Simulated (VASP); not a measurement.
# Si5Ni (an interface model) in VASP: a series of runs, part 2 of 2

VASP 6.6.1.

### 3 Single point, LDA

This run uses another cell than the first one, of 17.01 Å³/atom.

INCAR reads:

```
SYSTEM = Si5Ni
  ALGO = Normal
  EDIFF = 1E-6
  ENCUT = 520
  GGA = CA
  ISIF = 2
  ISMEAR = 0
  LASPH = .True.
  LCHARG = .False.
  LREAL = .False.
  LWAVE = .False.
  NBANDS = 42
  NELM = 60
  PREC = Accurate
  SIGMA = 0.1
```

KPOINTS reads:

```
k-points
0
Gamma
  9 9 2
  0 0 0
```

POSCAR reads:

```
Si5Ni
1.0
    3.8197500149      0.0000000000      0.0000000000
   -1.9098750075      3.3080005490      0.0000000000
    0.0000000000      0.0000000000     16.1515226563
Si Ni
10 2
Direct
    0.3333333333      0.6666666667      0.0309568336
    0.0000000000      1.0000000000      0.0792311186
    0.0000000000      1.0000000000      0.2240539734
   -0.3333333333      1.3333333333      0.2723282583
   -0.3333333333      1.3333333333      0.4171511131
   -0.6666666667      1.6666666667      0.4654253980
   -0.6666666667      1.6666666667      0.6065885595
   -0.3335783096      1.3335783096      0.6999535008
   -1.0011727524      2.0011727524      0.7964287309
   -0.6680843953      1.6680843953      0.8897936722
   -1.0001224881      1.0001224881      0.6532710301
   -1.3346285738      1.3346285739      0.8431112016
```

Potentials or basis: VASP PAW LDA potentials, release 64 (Si, Ni).

Run with:

```sh
> cat potpaw_LDA.64/Si/POTCAR potpaw_LDA.64/Ni/POTCAR > POTCAR
> mpirun -np 1 vasp_std > vasp.out
```

OUTCAR:

```text
SYSTEM = Si5Ni
   EDIFF = 1E-6
   ENCUT = 520
   GGA = CA
   ISIF = 2
   ISMEAR = 0
   LASPH = .True.
   LREAL = .False.
   NELM = 60
   PREC = Accurate

 ion  position               nearest neighbor table
   1  0.333  0.667  0.031-  10 2.28   2 2.34   2 2.34   2 2.34
   2  0.000  0.000  0.079-   3 2.34   1 2.34   1 2.34   1 2.34
   3  0.000  0.000  0.224-   4 2.34   4 2.34   4 2.34   2 2.34
   4  0.667  0.333  0.272-   3 2.34   3 2.34   3 2.34   5 2.34
   5  0.667  0.333  0.417-   6 2.34   6 2.34   4 2.34   6 2.34
   6  0.333  0.667  0.465-   7 2.28   5 2.34   5 2.34   5 2.34
   7  0.333  0.667  0.607-   6 2.28  11 2.33  11 2.33  11 2.33   8 2.67   8 2.67   8 2.67
   8  0.666  0.334  0.700-  12 2.31  11 2.33  11 2.33  11 2.33   7 2.67   7 2.67   7 2.67   9 2.70
                             9 2.70   9 2.70
   9  0.999  0.001  0.796-  11 2.31  12 2.33  12 2.33  12 2.33  10 2.67  10 2.67  10 2.67   8 2.70
                             8 2.70   8 2.70
  10  0.332  0.668  0.890-   1 2.28  12 2.33  12 2.33  12 2.33   9 2.67   9 2.67   9 2.67
  11  1.000  0.000  0.653-   9 2.31   7 2.33   7 2.33   8 2.33   8 2.33   7 2.33   8 2.33
[... 1291 lines left out ...]
     42      12.0453      0.00000

 [... further k-points ...]

------------------------ aborting loop because EDIFF is reached ----------------------------------------

  FORCE on cell =-STRESS in cart. coord.  units (eV):
  Direction    XX          YY          ZZ          XY          YZ          ZX
  --------------------------------------------------------------------------------------
  -------------------------------------------------------------------------------------
  Total       -4.3871275     -4.3749070     -0.7893427      0.0105832     -0.0128769      0.0223033
  in kB      -34.4410870    -34.3451508     -6.1967242      0.0830832     -0.1010896      0.1750921
  external PRESSURE =     -24.9943207 kB  Pullay stress =       0.0000000 kB

 VOLUME and BASIS-vectors are now :
 -----------------------------------------------------------------------------
  energy-cutoff  :      520.00
  volume of cell :      204.09
      direct lattice vectors                 reciprocal lattice vectors
     3.819750015  0.000000000  0.000000000     0.261797237  0.151148705  0.000000000
    -1.909875007  3.308000549  0.000000000     0.000000000  0.302297411  0.000000000
     0.000000000  0.000000000 16.151522656     0.000000000  0.000000000  0.061913667

 POSITION                                       TOTAL-FORCE (eV/Angst)
 -----------------------------------------------------------------------------------
     -0.00000      2.20533      0.50000        -0.001556      0.000898      0.444013
      0.00000      0.00000      1.27970         0.000123     -0.000071     -0.029249
      0.00000      0.00000      3.61881        -0.001371      0.000792      0.021656
      1.90988      1.10267      4.39852        -0.000013      0.000008     -0.021689
      1.90988      1.10267      6.73763        -0.000094      0.000054      0.029271
     -0.00000      2.20533      7.51733        -0.000547      0.000316     -0.444298
     -0.00000      2.20533      9.79733        -0.007144      0.004125      0.709814
      1.90847      1.10348     11.30531        -0.001272      0.000734     -0.809124
      3.81303      0.00388     12.86354         0.000931     -0.000537      0.809032
     -0.00812      2.21002     14.37152         0.008436     -0.004871     -0.709492
      3.81905      0.00041     10.55132         0.001420     -0.000820      0.888239
      1.90245      1.10695     13.61753         0.001088     -0.000628     -0.888173
 -----------------------------------------------------------------------------------
    total drift:                                0.000074     -0.000043      0.000036

  FREE ENERGIE OF THE ION-ELECTRON SYSTEM (eV)
  ---------------------------------------------------
  free  energy   TOTEN  =       -74.6950085855 eV

  energy  without entropy=      -74.6862148711  energy(sigma->0) =      -74.69061173
```

OSZICAR:

```text
N       E                     dE             d eps       ncg     rms          rms(c)
DAV:   1     0.310522303241E+03    0.31052E+03   -0.23627E+04  4200   0.131E+03
DAV:   2    -0.459509456083E+02   -0.35647E+03   -0.33697E+03  4338   0.282E+02
[... 11 lines left out ...]
DAV:  14    -0.746952372376E+02   -0.40344E-05   -0.10765E-03  6258   0.216E-01    0.201E-01
DAV:  15    -0.746950755885E+02    0.16165E-03   -0.20890E-04  6672   0.140E-01    0.115E-01
DAV:  16    -0.746950134971E+02    0.62091E-04   -0.17083E-04  6734   0.151E-01    0.390E-02
DAV:  17    -0.746950139255E+02   -0.42842E-06   -0.27266E-05  6272   0.468E-02    0.313E-02
DAV:  18    -0.746950089709E+02    0.49547E-05   -0.10011E-05  5462   0.441E-02    0.102E-02
DAV:  19    -0.746950085855E+02    0.38536E-06   -0.20513E-06  3010   0.140E-02
   1 F= -.74695009E+02 E0= -.74690612E+02  d E =-.879371E-02
```

Run time: 8.9 min. Hardware: 1 thread of Intel Xeon 8481C, shared host; peak memory 0.45 GiB.

Results:

```yaml
Free_energy: -74.6950 eV
Pressure: -2.5 GPa
Largest_force: 0.888 eV/Å
Band_gap_on_the_k_mesh: zero (bands 30 and 31 overlap by 2.43 eV)
```

Forces on the atoms (eV/Å):
```
Si  -0.002  0.001  0.444
Si   0.000  0.000 -0.029
Si  -0.001  0.001  0.022
Si   0.000  0.000 -0.022
Si   0.000  0.000  0.029
Si  -0.001  0.000 -0.444
Si  -0.007  0.004  0.710
Si  -0.001  0.001 -0.809
Si   0.001 -0.001  0.809
Si   0.008 -0.005 -0.709
Ni   0.001 -0.001  0.888
Ni   0.001 -0.001 -0.888
```

Stress tensor (GPa, compression positive):
```
-3.44  0.01  0.02
 0.01 -3.43 -0.01
 0.02 -0.01 -0.62
```

Levels at points of the mesh, in eV from the Fermi level:
```csv
k point,band 26,band 27,band 28,band 29,band 30,band 31,band 32,band 33,band 34,band 35
"(0.00, 0.00, 0.00)",0.09,0.17,0.17,0.95,1.52,1.63,1.63,1.74,2.18,2.43
"(0.00, 0.00, 0.50)",-0.38,0.13,0.13,1.33,1.47,1.71,1.71,1.96,2.06,2.25
```
